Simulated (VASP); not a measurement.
# AlAu (Pm-3m) in VASP: further runs

The runs below take AlAu through single point, with r2SCAN.

Everything below comes from runs of VASP 6.6.1. Logs are shortened: lines on timing, memory, paths and dates and some standing lists are left out, and cuts for length are marked.

## 1. The cell of the first run

The structure is cubic, space group Pm-3m (No. 221). Conventional cell: a = 3.224 Å, b = 3.224 Å, c = 3.224 Å, α = 90.00°, β = 90.00°, γ = 90.00°. Within 3.7 Å of Al (site symmetry m-3m) lie 8 Au at 2.79 Å and 6 Al at 3.22 Å. Au (site symmetry m-3m) has 8 Al at 2.79 Å and 6 Au at 3.22 Å within 3.7 Å.

## 2. Single point, r2SCAN

POSCAR

```
AlAu
1.0
    3.2239420000      0.0000000000      0.0000000000
    0.0000000000      3.2239420000      0.0000000000
    0.0000000000      0.0000000000      3.2239420000
Al Au
1 1
Direct
    0.0000000000      0.0000000000      0.0000000000
    0.5000000000      0.5000000000      0.5000000000
```

INCAR.step1

```
PREC = Accurate ; ENCUT = 550
ISMEAR = 0 ; SIGMA = 0.15
LREAL = F ; LASPH = T
NELM = 120 ; NBANDS = 14
GGA = PE ; ALGO = Normal
EDIFF = 1E-5 ; LWAVE = T
LCHARG = F ; GGA_COMPAT = F
```

INCAR.step2

```
PREC = Accurate ; ENCUT = 550
EDIFF = 1E-6 ; ISMEAR = 0
SIGMA = 0.15 ; LREAL = F
LASPH = T ; NELM = 120
ALGO = Normal ; ISIF = 2
LWAVE = F ; LCHARG = F
METAGGA = R2SCAN ; LMIXTAU = T
NBANDS = 14 ; ISTART = 1
GGA_COMPAT = F
```

KPOINTS

```
regular mesh
0
Gamma
  14 14 14
```

Potentials or basis: VASP PAW PBE potentials, release 64 (Al, Au).

Run with:

```console
cat potpaw_PBE.64/Al/POTCAR potpaw_PBE.64/Au/POTCAR > POTCAR
cp INCAR.step1 INCAR
mpirun -np 1 vasp_std > vasp.out
cp INCAR.step2 INCAR
mpirun -np 1 vasp_std > vasp.out
```

OUTCAR:

```text
PREC = Accurate
   ENCUT = 550
   EDIFF = 1E-6
   ISMEAR = 0
   LREAL = F
   LASPH = T
   NELM = 120
   ISIF = 2
   METAGGA = R2SCAN
   ISTART = 1

 ion  position               nearest neighbor table
   1  0.000  0.000  0.000-   2 2.79   2 2.79   2 2.79   2 2.79   2 2.79   2 2.79   2 2.79   2 2.79

   2  0.500  0.500  0.500-   1 2.79   1 2.79   1 2.79   1 2.79   1 2.79   1 2.79   1 2.79   1 2.79

  LATTYP: Found a simple cubic cell.
 ALAT       =     3.2239420000

  Lattice vectors:

 A1 = (   3.2239420000,   0.0000000000,   0.0000000000)
 A2 = (   0.0000000000,   3.2239420000,   0.0000000000)
 A3 = (   0.0000000000,   0.0000000000,   3.2239420000)

Analysis of symmetry for initial positions (statically):
=====================================================================
 Subroutine PRICEL returns:
 Original cell was already a primitive cell.

 Routine SETGRP: Setting up the symmetry group for a
 simple cubic supercell.

 Subroutine GETGRP returns: Found 48 space group operations
 (whereof 48 operations were pure point group operations)
 out of a pool of 48 trial point group operations.

The static configuration has the point symmetry O_h .

Analysis of symmetry for dynamics (positions and initial velocities):
=====================================================================
 Subroutine PRICEL returns:
 Original cell was already a primitive cell.

 Routine SETGRP: Setting up the symmetry group for a
 simple cubic supercell.

 Subroutine GETGRP returns: Found 48 space group operations
 (whereof 48 operations were pure point group operations)
 out of a pool of 48 trial point group operations.

The dynamic configuration has the point symmetry O_h .

 Subroutine INISYM returns: Found 48 space group operations
 (whereof 48 operations are pure point group operations),
 and found     1 'primitive' translations

----------------------------------------------------------------------------------------

                                     Primitive cell

  volume of cell :      33.5090

  direct lattice vectors                    reciprocal lattice vectors
     3.223942000  0.000000000  0.000000000     0.310179277  0.000000000  0.000000000
     0.000000000  3.223942000  0.000000000     0.000000000  0.310179277  0.000000000
     0.000000000  0.000000000  3.223942000     0.000000000  0.000000000  0.310179277

  length of vectors
     3.223942000  3.223942000  3.223942000     0.310179277  0.310179277  0.310179277

  position of ions in fractional coordinates (direct lattice)
     0.000000000  0.000000000  0.000000000
     0.500000000  0.500000000  0.500000000

  ion indices of the primitive-cell ions
   primitive index   ion index
                 1           1
                 2           2

----------------------------------------------------------------------------------------

 KPOINTS: regular mesh

Automatic generation of k-mesh.
 Grid dimensions read from file:
 generate k-points for:   14   14   14

 Generating k-lattice:

  Cartesian coordinates                     Fractional coordinates (reciprocal lattice)
     0.022155663  0.000000000  0.000000000     0.071428571  0.000000000  0.000000000
     0.000000000  0.022155663  0.000000000     0.000000000  0.071428571  0.000000000
     0.000000000  0.000000000  0.022155663     0.000000000  0.000000000  0.071428571

  Length of vectors
     0.022155663  0.022155663  0.022155663

  Shift w.r.t. Gamma in fractional coordinates (k-lattice)
     0.000000000  0.000000000  0.000000000

 Subroutine IBZKPT returns following result:
 ===========================================

 Found    120 irreducible k-points:

 Following reciprocal coordinates:
            Coordinates               Weight
  0.000000  0.000000  0.000000      1.000000
  0.071429  0.000000  0.000000      6.000000
  0.142857  0.000000  0.000000      6.000000
  0.214286  0.000000  0.000000      6.000000
  0.285714  0.000000  0.000000      6.000000
  0.357143  0.000000  0.000000      6.000000
[... 16 lines left out ...]
  0.285714  0.214286  0.000000     24.000000
  0.357143  0.214286  0.000000     24.000000
 [... further k-points ...]
   k-points           NKPTS =    120   k-points in BZ     NKDIM =    120   number of bands    NBANDS=     14
   number of dos      NEDOS =    301   number of ions     NIONS =      2
   total plane-waves  NPLWV =  21952
   dimension x,y,z NGX =    28 NGY =   28 NGZ =   28
   dimension x,y,z NGXF=    56 NGYF=   56 NGZF=   56
   ions per type =               1   1
   NGX,Y,Z   is equivalent  to a cutoff of  14.44, 14.44, 14.44 a.u.
   NGXF,Y,Z  is equivalent  to a cutoff of  28.88, 28.88, 28.88 a.u.
 SYSTEM =  unknown system
   PREC   = accura    normal or accurate (medium, high low for compatibility)
   ISTART =      1    job   : 0-new  1-cont  2-samecut
   ICHARG =      0    charge: 1-file 2-atom 10-const
   ISPIN  =      1    spin polarized calculation?
   LNONCOLLINEAR =      F non collinear calculations
   LSORBIT =      F    spin-orbit coupling
   LASPH  =      T    aspherical Exc in radial PAW
   ENCUT  =  550.0 eV  40.42 Ry    6.36 a.u.   6.16  6.16  6.16*2*pi/ulx,y,z
   NELM   =    120;   NELMIN=  2; NELMDL=  0     # of ELM steps
   EDIFF  = 0.1E-05   stopping-criterion for ELM
   LREAL  =      F    real-space projection
   EDIFFG = 0.1E-04   stopping-criterion for IOM
   NSW    =      0    number of steps for IOM
   IBRION =     -1    ionic relax: 0-MD 1-quasi-New 2-CG
   NFREE  =      0    steps in history (QN), initial steepest desc. (CG)
   ISIF   =      2    stress and relaxation
   ISYM   =      2    0-nonsym 1-usesym 2-fastsym
   POTIM  = 0.5000    time-step for ionic-motion
   TEBEG  =    0.0;   TEEND  =   0.0 temperature during run
   PSTRESS=    0.0 pullay stress
   NELECT =      14.0000    total number of electrons
   NUPDOWN=      -1.0000    fix difference up-down
   EMIN   =  10.00;   EMAX   =-10.00  energy-range for DOS
   EFERMI =   0.00;   METHOD = LEGACY
   ISMEAR =     0;   SIGMA  =   0.15  broadening in eV -4-tet -1-fermi 0-gaus
   EFERMI_NEDOS =   21; number of points for ismear=-14 and -15
   IALGO  =     38    algorithm
   IMIX   =      4    mixing-type and parameters
     AMIX     =   0.40;   BMIX     =  1.00
     AMIX_MAG =   1.60;   BMIX_MAG =  1.00
  volume/ion in A,a.u.               =      16.75       113.06
  Fermi-wavevector in a.u.,A,eV,Ry     =   1.223856  2.312752 20.379123  1.497823
  Thomas-Fermi vector in A             =   2.358952
   LORBIT       =      0    0 simple, 1 ext, 2 COOP (PROOUT), +10 PAW based schemes
   METAGGA = R2SCAN    functional components
   LHFCALC =     F    Hartree Fock is set to
   AEXX    =    0.0000 exact exchange contribution
   IVDW    =     0    specifies the selected vdW correction
   LEPSILON=     F    determine dielectric tensor
   LRPA    =     F    only Hartree local field effects (RPA)
 non-spin polarized calculation
 Gauss-broadening in eV      SIGMA  =   0.15
  energy-cutoff  :      550.00
  volume of cell :       33.51
 maximum number of plane-waves:      1021
 NGX is ok and might be reduce to    28

 number of electron      14.0000000 magnetization

 Free energy of the ion-electron system (eV)
  ---------------------------------------------------
  ext. energy  EPLUGINS =         0.00000000
  ---------------------------------------------------
  free energy    TOTEN  =       -57.78365152 eV

  energy without entropy =      -57.77503467  energy(sigma->0) =      -57.77934310

 E-fermi :   9.6072     XC(G=0): -12.4509

 val. band max:        9.5630211448   @ k =   0.4286   0.3571   0.0000
 cond. band min:       9.6103510257   @ k =   0.4286   0.4286   0.3571
 fundamental gap:      0.0473298809
 Fermi energy:         9.6072026056

 k-point     1 :       0.0000    0.0000    0.0000
  band No.  band energies     occupation
      1      -2.4139      2.00000
      2       2.5989      2.00000
      3       2.5989      2.00000
      4       4.5652      2.00000
      5       4.5652      2.00000
      6       4.5652      2.00000
      7      12.5463      0.00000
      8      12.5463      0.00000
      9      12.5463      0.00000
     10      16.9914      0.00000
     11      17.1875      0.00000
     12      17.1875      0.00000
     13      27.0992      0.00000
     14      27.0992      0.00000

 k-point     2 :       0.0714    0.0000    0.0000
  band No.  band energies     occupation
      1      -2.3258      2.00000
      2       2.6165      2.00000
      3       2.6314      2.00000
      4       4.5106      2.00000
      5       4.5106      2.00000
      6       4.5710      2.00000
      7      11.8398      0.00000
      8      12.6833      0.00000
      9      12.6833      0.00000
     10      17.0999      0.00000
     11      17.1133      0.00000
     12      17.9409      0.00000
     13      26.0405      0.00000
     14      26.0405      0.00000

 k-point     3 :       0.1429    0.0000    0.0000
  band No.  band energies     occupation
      1      -2.0643      2.00000
      2       2.6662      2.00000
      3       2.7169      2.00000
      4       4.3639      2.00000
      5       4.3639      2.00000
      6       4.5873      2.00000
      7      10.4524      0.00000
      8      13.0774      0.00000
      9      13.0774      0.00000
     10      16.8574      0.00000
     11      17.2480      0.00000
     12      19.6955      0.00000
     13      24.5194      0.00000
     14      24.5194      0.00000

 k-point     4 :       0.2143    0.0000    0.0000
  band No.  band energies     occupation
      1      -1.6389      2.00000
      2       2.7396      2.00000
      3       2.8159      2.00000
      4       4.1657      2.00000
      5       4.1657      2.00000
      6       4.6110      2.00000
      7       9.0069      2.00000
      8      13.6876      0.00000
      9      13.6876      0.00000
     10      16.5143      0.00000
     11      17.4659      0.00000
     12      21.7026      0.00000
     13      22.9954      0.00000
     14      22.9954      0.00000

 k-point     5 :       0.2857    0.0000    0.0000
  band No.  band energies     occupation
      1      -1.0669      2.00000
      2       2.8234      2.00000
      3       2.8510      2.00000
      4       3.9618      2.00000
      5       3.9618      2.00000
      6       4.6376      2.00000
      7       7.7213      2.00000
      8      14.4680      0.00000
      9      14.4680      0.00000
     10      16.1431      0.00000
     11      17.7820      0.00000
[... 276 lines left out ...]
 k-point    22 :       0.2143    0.2143    0.0000
  band No.  band energies     occupation
      1      -0.9004      2.00000
      2       2.7975      2.00000
      3       3.1394      2.00000
      4       3.7533      2.00000
      5       4.1809      2.00000
      6       4.2861      2.00000
      7       9.7365      0.22274
      8      10.1082      0.00000
      9      14.7481      0.00000
     10      16.5038      0.00000
     11      19.7846      0.00000
     12      21.3855      0.00000
     13      22.2120      0.00000
     14      22.2906      0.00000

 k-point    23 :       0.2857    0.2143    0.0000
  band No.  band energies     occupation
      1      -0.3673      2.00000
      2       2.7094      2.00000
      3       3.2742      2.00000
      4       3.7246      2.00000
      5       4.0275      2.00000
      6       4.2828      2.00000
      7       8.4900      2.00000
      8      10.5919      0.00000
      9      15.4606      0.00000
     10      15.9762      0.00000
     11      18.9188      0.00000
     12      21.3446      0.00000
     13      21.8122      0.00000
     14      23.7745      0.00000

 k-point    24 :       0.3571    0.2143    0.0000
  band No.  band energies     occupation
      1       0.2590      2.00000
      2       2.4677      2.00000
      3       3.3050      2.00000
      4       3.8685      2.00000
      5       3.9415      2.00000
      6       4.3111      2.00000
      7       7.3013      2.00000
      8      11.3231      0.00000
      9      15.1373      0.00000
     10      16.2735      0.00000
     11      18.3920      0.00000
     12      20.2953      0.00000
     13      21.9543      0.00000
     14      23.3895      0.00000

 [... further k-points ...]

------------------------ aborting loop because EDIFF is reached ----------------------------------------

  FORCE on cell =-STRESS in cart. coord.  units (eV):
  Direction    XX          YY          ZZ          XY          YZ          ZX
  --------------------------------------------------------------------------------------
  -------------------------------------------------------------------------------------
  Total       -1.0336945     -1.0336945     -1.0336945     -0.0000000     -0.0000000     -0.0000000
  in kB      -49.4243701    -49.4243701    -49.4243701     -0.0000000     -0.0000000     -0.0000000
  external PRESSURE =     -49.4243701 kB  Pullay stress =       0.0000000 kB

 VOLUME and BASIS-vectors are now :
 -----------------------------------------------------------------------------
  energy-cutoff  :      550.00
  volume of cell :       33.51
      direct lattice vectors                 reciprocal lattice vectors
     3.223942000  0.000000000  0.000000000     0.310179277  0.000000000  0.000000000
     0.000000000  3.223942000  0.000000000     0.000000000  0.310179277  0.000000000
     0.000000000  0.000000000  3.223942000     0.000000000  0.000000000  0.310179277

 POSITION                                       TOTAL-FORCE (eV/Angst)
 -----------------------------------------------------------------------------------
      0.00000      0.00000      0.00000         0.000000      0.000000      0.000000
      1.61197      1.61197      1.61197         0.000000      0.000000      0.000000
 -----------------------------------------------------------------------------------
    total drift:                                0.000000      0.000000      0.000000

  FREE ENERGIE OF THE ION-ELECTRON SYSTEM (eV)
  ---------------------------------------------------
  free  energy   TOTEN  =       -57.7836515202 eV

  energy  without entropy=      -57.7750346743  energy(sigma->0) =      -57.77934310
```

It took 3.1 min on 1 thread of Intel Xeon (Emerald Rapids), shared host; peak memory 0.21 GiB.

Results:

| Item | Value |
| --- | --- |
| Free energy | -57.7837 eV |
| Pressure | -4.9 GPa |
| Band gap on the k mesh | zero (bands 7 and 8 overlap by 4.36 eV) |

Levels at points of the mesh, in eV from the Fermi level:
| k point | band 5 | band 6 | band 7 | band 8 | band 9 | band 10 |
| --- | --- | --- | --- | --- | --- | --- |
| (0.00, 0.00, 0.00) | -5.04 | -5.04 | 2.94 | 2.94 | 2.94 | 7.38 |
| (0.50, 0.00, 0.00) | -5.97 | -4.92 | -3.60 | 5.91 | 7.54 | 7.54 |
| (0.50, 0.50, 0.00) | -4.21 | -3.80 | -3.80 | -1.42 | 0.85 | 7.69 |
| (0.50, 0.50, 0.50) | -4.17 | -0.13 | 0.89 | 0.89 | 0.89 | 2.23 |

Caveat: the cell stands under tension; the PAW data sets were made with another functional, which shifts forces and pressure a little; spin-orbit coupling is left out, which moves the levels of the heavy elements.

## 3. Single point, r2SCAN

POSCAR is that of step 2.

INCAR.step1

```
PREC = Accurate
ENCUT = 550
ISMEAR = 0
SIGMA = 0.15
LREAL = False
LASPH = True
NELM = 120
NBANDS = 14
GGA = PE
ALGO = Normal
EDIFF = 1E-5
LWAVE = True
LCHARG = False
GGA_COMPAT = False
```

INCAR.step2

```
PREC = Accurate
ENCUT = 550
EDIFF = 1E-6
ISMEAR = 0
SIGMA = 0.15
LREAL = False
LASPH = True
NELM = 120
ALGO = Normal
ISIF = 2
LWAVE = False
LCHARG = False
METAGGA = R2SCAN
LMIXTAU = True
NBANDS = 14
ISTART = 1
GGA_COMPAT = False
```

KPOINTS

```
regular mesh
0
Gamma
  16 16 16
```

Potentials or basis: VASP PAW PBE potentials, release 64 (Al, Au).

Run with:

```console
cat potpaw_PBE.64/Al/POTCAR potpaw_PBE.64/Au/POTCAR > POTCAR
cp INCAR.step1 INCAR
mpirun -np 1 vasp_std > vasp.out
cp INCAR.step2 INCAR
mpirun -np 1 vasp_std > vasp.out
```

OUTCAR:

```text
PREC = Accurate
   ENCUT = 550
   EDIFF = 1E-6
   ISMEAR = 0
   LREAL = False
   LASPH = True
   NELM = 120
   ISIF = 2
   METAGGA = R2SCAN
   ISTART = 1

 ion  position               nearest neighbor table
   1  0.000  0.000  0.000-   2 2.79   2 2.79   2 2.79   2 2.79   2 2.79   2 2.79   2 2.79   2 2.79

   2  0.500  0.500  0.500-   1 2.79   1 2.79   1 2.79   1 2.79   1 2.79   1 2.79   1 2.79   1 2.79

  LATTYP: Found a simple cubic cell.
 ALAT       =     3.2239420000

  Lattice vectors:

 A1 = (   3.2239420000,   0.0000000000,   0.0000000000)
 A2 = (   0.0000000000,   3.2239420000,   0.0000000000)
 A3 = (   0.0000000000,   0.0000000000,   3.2239420000)

Analysis of symmetry for initial positions (statically):
=====================================================================
 Subroutine PRICEL returns:
 Original cell was already a primitive cell.

 Routine SETGRP: Setting up the symmetry group for a
 simple cubic supercell.

 Subroutine GETGRP returns: Found 48 space group operations
 (whereof 48 operations were pure point group operations)
 out of a pool of 48 trial point group operations.

[... 177 lines left out ...]
      6       4.5694      2.00000
      7      12.5458      0.00000
      8      12.5458      0.00000
      9      12.5458      0.00000
     10      16.9914      0.00000
     11      17.1871      0.00000
     12      17.1871      0.00000
     13      27.0997      0.00000
     14      27.0997      0.00000
[... 377 lines left out ...]
      1       1.0638      2.00000
      2       1.7860      2.00000
      3       3.0952      2.00000
      4       3.6737      2.00000
      5       3.9354      2.00000
      6       4.5547      2.00000
      7       6.0204      2.00000
      8      14.6275      0.00000
      9      15.0039      0.00000
     10      17.6349      0.00000
     11      17.6623      0.00000
     12      17.9314      0.00000
     13      21.2304      0.00000
     14      21.4313      0.00000

 [... further k-points ...]

------------------------ aborting loop because EDIFF is reached ----------------------------------------

  FORCE on cell =-STRESS in cart. coord.  units (eV):
  Direction    XX          YY          ZZ          XY          YZ          ZX
  --------------------------------------------------------------------------------------
  -------------------------------------------------------------------------------------
  Total       -1.0336525     -1.0336525     -1.0336525     -0.0000000      0.0000000      0.0000000
  in kB      -49.4223580    -49.4223580    -49.4223580     -0.0000000      0.0000000      0.0000000
  external PRESSURE =     -49.4223580 kB  Pullay stress =       0.0000000 kB

 VOLUME and BASIS-vectors are now :
 -----------------------------------------------------------------------------
  energy-cutoff  :      550.00
  volume of cell :       33.51
      direct lattice vectors                 reciprocal lattice vectors
     3.223942000  0.000000000  0.000000000     0.310179277  0.000000000  0.000000000
     0.000000000  3.223942000  0.000000000     0.000000000  0.310179277  0.000000000
     0.000000000  0.000000000  3.223942000     0.000000000  0.000000000  0.310179277

 POSITION                                       TOTAL-FORCE (eV/Angst)
 -----------------------------------------------------------------------------------
      0.00000      0.00000      0.00000         0.000000      0.000000      0.000000
      1.61197      1.61197      1.61197         0.000000      0.000000      0.000000
 -----------------------------------------------------------------------------------
    total drift:                                0.000000      0.000000      0.000000

  FREE ENERGIE OF THE ION-ELECTRON SYSTEM (eV)
  ---------------------------------------------------
  free  energy   TOTEN  =       -57.7847776098 eV

  energy  without entropy=      -57.7768768763  energy(sigma->0) =      -57.78082724
```

Run time: 3.9 min. Hardware: 1 thread of Intel Xeon (Emerald Rapids), shared host; peak memory 0.23 GiB.

Results:

* Free energy: -57.7848 eV
* Pressure: -4.9 GPa
* Band gap on the k mesh: zero (bands 7 and 8 overlap by 4.36 eV)

Caveat: the cell stands under tension; the PAW data sets were made with another functional, which shifts forces and pressure a little; spin-orbit coupling is left out, which moves the levels of the heavy elements.

The gap in the log of VASP goes by the Fermi energy; the results here count the filled bands.